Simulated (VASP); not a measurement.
# SrTlH (P4/nmm) in VASP: single point with PBE

Aim: the single point of SrTlH with PBE.

Program: VASP 6.6.1. These are calculated values, not measurements. Logs are shortened: lines on timing, memory, paths and dates and some standing lists are left out, and cuts for length are marked.

## Step 1: The cell of the first run

It takes space group P4/nmm (No. 129, tetragonal). Conventional cell: a = 4.159 Å, b = 4.159 Å, c = 8.039 Å, α = 90.00°, β = 90.00°, γ = 90.00°. Within 3.5 Å of Sr (site symmetry 4mm) lie 4 H at 2.63 Å and 4 Tl at 3.05 Å. H (site symmetry -4m2) has 4 Sr at 2.63 Å and 4 H at 2.94 Å and 4 Tl at 3.18 Å within 3.5 Å. Tl (site symmetry 4mm) has 6 Sr at 3.05 to 4.02 Å and 4 H at 3.18 Å and 8 Tl at 4.16 to 4.36 Å within 4.4 Å.

## Step 2: Single point, PBE

File INCAR:

```
PREC = Accurate
ENCUT = 520
EDIFF = 1E-6
ISMEAR = 1
SIGMA = 0.011
LREAL = False
LASPH = True
NELM = 100
ALGO = Normal
ISIF = 2
LWAVE = False
LCHARG = True
GGA = PE
LELF = True
LVHAR = True
NBANDS = 33
```

File KPOINTS:

```
regular mesh
0
Gamma
  6 6 3
```

File POSCAR:

```
SrTlH
1.0
    4.1585400000      0.0000000000      0.0000000000
    0.0000000000      4.1585400000      0.0000000000
    0.0000000000      0.0000000000      8.0392730000
Sr H Tl
2 2 2
Direct
    0.0000000000      0.5000000000      0.2000000000
    0.5000000000      0.0000000000      0.8000000000
    0.0000000000      0.0000000000      0.0000000000
    0.5000000000      0.5000000000      0.0000000000
    0.0000000000      0.5000000000      0.7000000000
    0.5000000000      0.0000000000      0.3000000000
```

Potentials or basis: VASP PAW PBE potentials, release 64 (Sr_sv, H, Tl_d).

Command:

```bash
$ cat potpaw_PBE.64/Sr_sv/POTCAR potpaw_PBE.64/H/POTCAR potpaw_PBE.64/Tl_d/POTCAR > POTCAR
$ mpirun -np 1 vasp_std > vasp.out
```

OUTCAR:

```text
PREC = Accurate
   ENCUT = 520
   EDIFF = 1E-6
   ISMEAR = 1
   LREAL = False
   LASPH = True
   NELM = 100
   ISIF = 2
   GGA = PE

 ion  position               nearest neighbor table
   1  0.000  0.500  0.200-   3 2.63   4 2.63   3 2.63   4 2.63   6 3.05   6 3.05   6 3.05   6 3.05
                             5 4.02   5 4.02   2 4.36   2 4.36   2 4.36   2 4.36
   2  0.500  0.000  0.800-   3 2.63   4 2.63   4 2.63   3 2.63   5 3.05   5 3.05   5 3.05   5 3.05
                             6 4.02   6 4.02   1 4.36   1 4.36   1 4.36   1 4.36
   3  0.000  0.000  0.000-   1 2.63   2 2.63   1 2.63   2 2.63
   4  0.500  0.500  0.000-   1 2.63   2 2.63   2 2.63   1 2.63
   5  0.000  0.500  0.700-   2 3.05   2 3.05   2 3.05   2 3.05   1 4.02   1 4.02
   6  0.500  0.000  0.300-   1 3.05   1 3.05   1 3.05   1 3.05   2 4.02   2 4.02

  LATTYP: Found a simple tetragonal cell.
 ALAT       =     4.1585400000
 C/A-ratio  =     1.9331960255

  Lattice vectors:

 A1 = (   4.1585400000,   0.0000000000,   0.0000000000)
 A2 = (   0.0000000000,   4.1585400000,   0.0000000000)
 A3 = (   0.0000000000,   0.0000000000,   8.0392730000)

Analysis of symmetry for initial positions (statically):
=====================================================================
 Subroutine PRICEL returns:
 Original cell was already a primitive cell.

 Routine SETGRP: Setting up the symmetry group for a
 simple tetragonal supercell.

 Subroutine GETGRP returns: Found 16 space group operations
 (whereof  8 operations were pure point group operations)
 out of a pool of 16 trial point group operations.

The static configuration has the point symmetry D_2d.
 The point group associated with its full space group is D_4h.

Analysis of symmetry for dynamics (positions and initial velocities):
=====================================================================
 Subroutine PRICEL returns:
 Original cell was already a primitive cell.

 Routine SETGRP: Setting up the symmetry group for a
 simple tetragonal supercell.

 Subroutine GETGRP returns: Found 16 space group operations
 (whereof  8 operations were pure point group operations)
 out of a pool of 16 trial point group operations.

The dynamic configuration has the point symmetry D_2d.
 The point group associated with its full space group is D_4h.

 Subroutine INISYM returns: Found 16 space group operations
 (whereof  8 operations are pure point group operations),
 and found     1 'primitive' translations

----------------------------------------------------------------------------------------

                                     Primitive cell

  volume of cell :     139.0268

  direct lattice vectors                    reciprocal lattice vectors
     4.158540000  0.000000000  0.000000000     0.240469011  0.000000000  0.000000000
     0.000000000  4.158540000  0.000000000     0.000000000  0.240469011  0.000000000
     0.000000000  0.000000000  8.039273000     0.000000000  0.000000000  0.124389357

  length of vectors
     4.158540000  4.158540000  8.039273000     0.240469011  0.240469011  0.124389357

  position of ions in fractional coordinates (direct lattice)
     0.000000000  0.500000000  0.200000000
     0.500000000  0.000000000  0.800000000
     0.000000000  0.000000000  0.000000000
     0.500000000  0.500000000  0.000000000
     0.000000000  0.500000000  0.700000000
     0.500000000  0.000000000  0.300000000

  ion indices of the primitive-cell ions
   primitive index   ion index
                 1           1
                 2           2
                 3           3
                 4           4
                 5           5
                 6           6

----------------------------------------------------------------------------------------

 KPOINTS: regular mesh

Automatic generation of k-mesh.
 Grid dimensions read from file:
 generate k-points for:    6    6    3

 Generating k-lattice:

  Cartesian coordinates                     Fractional coordinates (reciprocal lattice)
     0.040078168  0.000000000  0.000000000     0.166666667  0.000000000  0.000000000
     0.000000000  0.040078168  0.000000000     0.000000000  0.166666667  0.000000000
     0.000000000  0.000000000  0.041463119     0.000000000  0.000000000  0.333333333

  Length of vectors
     0.040078168  0.040078168  0.041463119

  Shift w.r.t. Gamma in fractional coordinates (k-lattice)
     0.000000000  0.000000000  0.000000000

 Subroutine IBZKPT returns following result:
 ===========================================

 Found     20 irreducible k-points:

 Following reciprocal coordinates:
            Coordinates               Weight
  0.000000  0.000000  0.000000      1.000000
  0.166667  0.000000  0.000000      4.000000
  0.333333  0.000000  0.000000      4.000000
  0.500000  0.000000  0.000000      2.000000
  0.166667  0.166667  0.000000      4.000000
  0.333333  0.166667  0.000000      8.000000
[... 12 lines left out ...]
  0.500000  0.333333  0.333333      8.000000
  0.500000  0.500000  0.333333      2.000000
   k-points           NKPTS =     20   k-points in BZ     NKDIM =     20   number of bands    NBANDS=     33
   number of dos      NEDOS =    301   number of ions     NIONS =      6
   total plane-waves  NPLWV =  61440
   dimension x,y,z NGX =    32 NGY =   32 NGZ =   60
   dimension x,y,z NGXF=    64 NGYF=   64 NGZF=  120
   ions per type =               2   2   2
   NGX,Y,Z   is equivalent  to a cutoff of  12.79, 12.79, 12.41 a.u.
   NGXF,Y,Z  is equivalent  to a cutoff of  25.59, 25.59, 24.82 a.u.
 SYSTEM =  unknown system
   PREC   = accura    normal or accurate (medium, high low for compatibility)
   ISTART =      0    job   : 0-new  1-cont  2-samecut
   ICHARG =      2    charge: 1-file 2-atom 10-const
   ISPIN  =      1    spin polarized calculation?
   LNONCOLLINEAR =      F non collinear calculations
   LSORBIT =      F    spin-orbit coupling
   LASPH  =      T    aspherical Exc in radial PAW
   ENCUT  =  520.0 eV  38.22 Ry    6.18 a.u.   7.73  7.73 14.95*2*pi/ulx,y,z
   NELM   =    100;   NELMIN=  2; NELMDL= -5     # of ELM steps
   EDIFF  = 0.1E-05   stopping-criterion for ELM
   LREAL  =      F    real-space projection
   EDIFFG = 0.1E-04   stopping-criterion for IOM
   NSW    =      0    number of steps for IOM
   IBRION =     -1    ionic relax: 0-MD 1-quasi-New 2-CG
   NFREE  =      0    steps in history (QN), initial steepest desc. (CG)
   ISIF   =      2    stress and relaxation
   ISYM   =      2    0-nonsym 1-usesym 2-fastsym
   POTIM  = 0.5000    time-step for ionic-motion
   TEBEG  =    0.0;   TEEND  =   0.0 temperature during run
   PSTRESS=    0.0 pullay stress
   NELECT =      48.0000    total number of electrons
   NUPDOWN=      -1.0000    fix difference up-down
   EMIN   =  10.00;   EMAX   =-10.00  energy-range for DOS
   EFERMI =   0.00;   METHOD = LEGACY
   ISMEAR =     1;   SIGMA  =   0.01  broadening in eV -4-tet -1-fermi 0-gaus
   EFERMI_NEDOS =   21; number of points for ismear=-14 and -15
   IALGO  =     38    algorithm
   IMIX   =      4    mixing-type and parameters
     AMIX     =   0.40;   BMIX     =  1.00
     AMIX_MAG =   1.60;   BMIX_MAG =  1.00
  volume/ion in A,a.u.               =      23.17       156.37
  Fermi-wavevector in a.u.,A,eV,Ry     =   1.148477  2.170307 17.946084  1.319000
  Thomas-Fermi vector in A             =   2.285152
   LORBIT       =      0    0 simple, 1 ext, 2 COOP (PROOUT), +10 PAW based schemes
   GGA     = PE    functional components
   LHFCALC =     F    Hartree Fock is set to
   AEXX    =    0.0000 exact exchange contribution
   IVDW    =     0    specifies the selected vdW correction
   LEPSILON=     F    determine dielectric tensor
   LRPA    =     F    only Hartree local field effects (RPA)
 non-spin polarized calculation
 Methfessel and Paxton  Order N= 1 SIGMA  =   0.01
  energy-cutoff  :      520.00
  volume of cell :      139.03
 maximum number of plane-waves:      3788
 NGX is ok and might be reduce to    32

 number of electron      47.9999996 magnetization

 Free energy of the ion-electron system (eV)
  ---------------------------------------------------
  ext. energy  EPLUGINS =         0.00000000
  ---------------------------------------------------
  free energy    TOTEN  =       -14.17262077 eV

  energy without entropy =      -14.17255819  energy(sigma->0) =      -14.17259991

 E-fermi :   4.2403     XC(G=0):  -9.2455

 val. band max:        4.2402331775   @ k =   0.1667   0.0000   0.0000
 cond. band min:       4.2483601667   @ k =   0.3333   0.1667   0.3333
 fundamental gap:      0.0081269892
 Fermi energy:         4.2403273563

 k-point     1 :       0.0000    0.0000    0.0000
  band No.  band energies     occupation
      1     -31.3618      2.00000
      2     -31.3534      2.00000
      3     -13.4784      2.00000
      4     -13.4676      2.00000
      5     -13.4676      2.00000
      6     -13.4380      2.00000
[... 25 lines left out ...]
     32       7.7739      0.00000
     33       8.3273      0.00000

 k-point     2 :       0.1667    0.0000    0.0000
  band No.  band energies     occupation
      1     -31.3588      2.00000
      2     -31.3515      2.00000
      3     -13.5363      2.00000
      4     -13.5063      2.00000
      5     -13.4746      2.00000
      6     -13.4595      2.00000
[... 25 lines left out ...]
     32       8.6478      0.00000
     33       9.1629      0.00000
[... 610 lines left out ...]
     32       8.6965      0.00000
     33       9.9338      0.00000

 k-point    20 :       0.5000    0.5000    0.3333
  band No.  band energies     occupation
      1     -31.3404      2.00000
      2     -31.3404      2.00000
      3     -13.6590      2.00000
      4     -13.6590      2.00000
      5     -13.5961      2.00000
      6     -13.5961      2.00000
[... 25 lines left out ...]
     32       8.8409      0.00000
     33      10.0617      0.00000

------------------------ aborting loop because EDIFF is reached ----------------------------------------

  FORCE on cell =-STRESS in cart. coord.  units (eV):
  Direction    XX          YY          ZZ          XY          YZ          ZX
  --------------------------------------------------------------------------------------
  -------------------------------------------------------------------------------------
  Total        8.9759337      8.9759337     -1.6120107      0.0000000      0.0000000      0.0000000
  in kB      103.4407532    103.4407532    -18.5771877      0.0000000      0.0000000      0.0000000
  external PRESSURE =      62.7681062 kB  Pullay stress =       0.0000000 kB

 VOLUME and BASIS-vectors are now :
 -----------------------------------------------------------------------------
  energy-cutoff  :      520.00
  volume of cell :      139.03
      direct lattice vectors                 reciprocal lattice vectors
     4.158540000  0.000000000  0.000000000     0.240469011  0.000000000  0.000000000
     0.000000000  4.158540000  0.000000000     0.000000000  0.240469011  0.000000000
     0.000000000  0.000000000  8.039273000     0.000000000  0.000000000  0.124389357

 POSITION                                       TOTAL-FORCE (eV/Angst)
 -----------------------------------------------------------------------------------
      0.00000      2.07927      1.60785        -0.000000     -0.000000     -1.734215
      2.07927      0.00000      6.43142        -0.000000     -0.000000      1.734215
      0.00000      0.00000      0.00000        -0.000000     -0.000000      0.000000
      2.07927      2.07927      0.00000        -0.000000     -0.000000      0.000000
      0.00000      2.07927      5.62749        -0.000000      0.000000     -1.570193
      2.07927      0.00000      2.41178         0.000000     -0.000000      1.570193
 -----------------------------------------------------------------------------------
    total drift:                                0.000000      0.000000     -0.000000

  FREE ENERGIE OF THE ION-ELECTRON SYSTEM (eV)
  ---------------------------------------------------
  free  energy   TOTEN  =       -14.1726207746 eV

  energy  without entropy=      -14.1725581883  energy(sigma->0) =      -14.17259991
```

Run time: 3.2 min. Hardware: 1 thread of AMD EPYC, shared host; peak memory 0.25 GiB.

Results:

```
Free energy            : -14.1726 eV
Pressure               : 6.3 GPa
Largest force          : 1.734 eV/Å
Band gap on the k mesh : zero (bands 24 and 25 overlap by 2.18 eV)
```

Forces on the atoms (eV/Å):
```
Sr   0.000  0.000 -1.734
Sr   0.000  0.000  1.734
H    0.000  0.000  0.000
H    0.000  0.000  0.000
Tl   0.000  0.000 -1.570
Tl   0.000  0.000  1.570
```

Caveat: the stress differs along the axes, from -2 to 10 GPa; spin-orbit coupling is left out, which moves the levels of the heavy elements; forces of over 1 eV/Å act on the atoms, so gaps and moduli don't describe the material at rest.
